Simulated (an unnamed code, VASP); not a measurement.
## MoS2 in VASP and in the unnamed code

INCAR

```
SYSTEM = MoS2
PREC = Accurate ; ENCUT = 400
EDIFF = 1E-6 ; ISMEAR = 0
SIGMA = 0.04 ; LREAL = .False.
LASPH = .True. ; NELM = 120
ALGO = Normal ; ISIF = 2
LWAVE = .False. ; LCHARG = .False.
LDIPOL = .True. ; IDIPOL = 3
DIPOL = 0.5 0.5 0.647 ; GGA = PS
IVDW = 12 ; NBANDS = 20
GGA_COMPAT = .False. ; NELMDL = -8
```

File KPOINTS:

```
regular mesh
0
Gamma
  12 12 1
  0 0 0
```

The input POSCAR:

```
MoS2
1.0
    1.5699717929      2.7192709118      0.0000000000
   -3.1399435859      0.0000000000      0.0000000000
    0.0000000000      0.0000000000     25.0498156220
S Mo
2 1
Direct
    0.3333333333      0.6666666667      0.5841548546
    0.3333333333      0.6666666667      0.7096862095
    1.0000000000      0.0000000000      0.6478515538
```

Input for the unnamed code:

```yaml
crystal:
  lattice:
    - [1.5699717929, 2.7192709118, 0.0]
    - [-3.1399435859, 0.0, 0.0]
    - [0.0, 0.0, 25.049815622]
  atoms:
    - { symbol: S, position: [0.3333333333, 0.6666666667, 0.5841548546] }
    - { symbol: Mo, position: [1.0, 0.0, 0.6478515538] }
    - { symbol: S, position: [0.3333333333, 0.6666666667, 0.7096862095] }
basis:
  ecutwfc: 420
kpoints:
  mp_grid: { grid: [12, 12, 1] }
hamiltonian:
  xc: pbesol
  dispersion: d3bj
  pseudopotentials: { kind: paw, paw: { folder: soft_1 } }
scf:
  occupations: { method: gaussian, width: 0.04 }
  n_extra_bands: 7
  max_iter: 160
output:
  forces: true
  eigenvalues: true
  write_density: true
  write_potential: true
  elf: true
  volumetric_format: npy
efield:
  axis: 3
  dipole_correction: true
```

Alike in both runs: task single point; functional PBEsol; dispersion D3(BJ); k mesh 12 × 12 × 1; occupations gaussian, width 0.04 eV; no spin polarisation.

```csv
,VASP,unnamed code
version,VASP 6.6.1,unnamed code
potentials or method,"VASP PAW PBE potentials, release 64 (S, Mo_sv), cutoff 400 eV","scalar-relativistic, plane waves, PAW"
valence electrons in the cell,26,26
```

VASP gave:

| Quantity | Value |
| --- | --- |
| gap on the k mesh at the Fermi level (eV) | 1.84 |
| least direct gap on the mesh (eV) | 1.84 |
| rms of the force components (eV/Å) | 0.323 |

Task: Which values does the unnamed code return?

Result: gap on the k mesh at the Fermi level (eV): 1.83; least direct gap on the mesh (eV): 1.83; rms of the force components (eV/Å): 0.324.

VASP's potentials were made for PBE, not for PBEsol, and the unnamed code warns of the same on its side.

Time and hardware:

|  | VASP | unnamed code |
| --- | --- | --- |
| wall time | not given | 3.6 s |
| run on | 1 core | 2 threads |
| processor | AMD EPYC 7R43 (Zen 3) | Intel Xeon 6975P-C (Granite Rapids) |
| launch command | `mpirun -np 1 vasp_std > vasp.out` | `dft run input.yaml --threads 2 --pin off --max-ram 5120MiB --backend cpu --events-out ev --progress --plain --runs-dir out` |

Each time is that of a single run on a host shared with other jobs, which can slow it. A run may also have computed things that aren't shown. The unnamed code was a development build.
